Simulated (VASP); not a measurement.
Sn8HO16 (a cell with a defect): single point with PBE+D3(BJ)

System: Sn8HO16 (a cell with a defect).

```
Sn O H
1.0
    -4.76482   -4.76482    0.00000
     4.76482   -4.76482    0.00000
     0.00000    0.00000    6.41500
Sn O H
8 16 1
Direct
  0.02271 0.50813 0.26014
  0.48783 0.50048 0.99469
  0.00134 0.49469 0.74445
  0.51008 0.49662 0.49576
  0.49323 0.99770 0.24347
  0.99775 0.99015 0.98902
  0.49489 0.99853 0.74305
  0.99084 0.00299 0.49135
  0.98518 0.19901 0.23439
  0.98879 0.80587 0.24385
  0.18674 0.51179 0.99484
  0.80284 0.45525 0.01488
  0.99992 0.19142 0.74458
  0.98277 0.79803 0.74175
  0.20454 0.50203 0.50649
  0.81340 0.49127 0.49416
  0.50258 0.69103 0.24422
  0.48651 0.30497 0.24347
  0.69081 0.00701 0.99455
  0.30068 0.99176 0.99240
  0.51632 0.69150 0.74782
  0.49753 0.30527 0.74756
  0.68697 0.00498 0.49249
  0.29667 0.99509 0.49314
  0.81258 0.31434 0.07147
```

```json
{
 "Program": "VASP 6.6.1",
 "Task": "single point",
 "Functional": "PBE",
 "Dispersion": "D3(BJ)",
 "Potentials or basis": "VASP PAW PBE potentials, release 64 (Sn_d, O, H)",
 "Cutoff": "520 eV",
 "k mesh": "2 × 2 × 2",
 "Occupations": "fermi-dirac, width 0.05 eV",
 "Spin": "no spin polarisation"
}
```

```
Largest force              : 0.659 eV/Å
Dispersion energy per atom : -0.216 eV
```

Forces on the atoms (eV/Å):
```
Sn  -0.090  0.098  0.031
Sn   0.100  0.054  0.007
Sn  -0.023 -0.046 -0.031
Sn   0.006 -0.014  0.013
Sn   0.003 -0.016  0.016
Sn  -0.008 -0.042  0.093
Sn  -0.016 -0.030  0.009
Sn  -0.041 -0.020  0.011
O   -0.226 -0.124  0.163
O   -0.066  0.086  0.009
O    0.030  0.044  0.001
O    0.076  0.005 -0.051
O    0.009 -0.016  0.047
O    0.004  0.021  0.047
O   -0.036 -0.074  0.014
O    0.009  0.036  0.012
O   -0.014 -0.034 -0.006
O   -0.010 -0.009 -0.011
O    0.026 -0.082  0.029
O   -0.040  0.010  0.011
O   -0.012 -0.034  0.013
O   -0.006  0.013  0.020
O   -0.019 -0.025  0.016
O   -0.046  0.019  0.040
H    0.388  0.177 -0.502
```

Levels at points of the mesh, in eV from the Fermi level:
| k point | band 102 | band 103 | band 104 | band 105 | band 106 | band 107 |
| --- | --- | --- | --- | --- | --- | --- |
| (0.00, 0.00, 0.00) | -1.21 | -1.19 | -0.52 | 0.52 | 3.99 | 4.06 |
| (0.50, 0.00, 0.00) | -1.27 | -0.98 | -0.85 | 2.52 | 2.66 | 4.50 |
| (0.00, 0.50, 0.00) | -1.22 | -1.15 | -0.86 | 2.62 | 2.67 | 4.48 |
| (0.50, 0.50, 0.00) | -1.08 | -1.05 | -0.98 | 3.50 | 3.63 | 3.81 |
| (0.00, 0.00, 0.50) | -1.14 | -0.96 | -0.90 | 3.00 | 3.08 | 4.29 |
| (0.50, 0.00, 0.50) | -0.95 | -0.92 | -0.90 | 3.54 | 3.67 | 3.88 |
| (0.00, 0.50, 0.50) | -0.99 | -0.93 | -0.92 | 3.77 | 3.84 | 3.87 |
| (0.50, 0.50, 0.50) | -1.17 | -1.14 | -1.13 | 4.44 | 4.51 | 4.70 |

It took 6.7 min on 1 thread of Intel(R) Xeon(R) Platinum 8259CL CPU @ 2.50GHz (Skylake/Cascade Lake), with other jobs on the host, peak memory 0.44 GiB.

Caveat: the k points lie up to 0.49 Å⁻¹ apart; the cell carries a net charge on a neutralising background, which shifts energy and pressure; the cell is charged against a uniform background, so pressure and absolute levels hang on convention; spin-orbit coupling is left out, which moves the levels of the heavy elements.
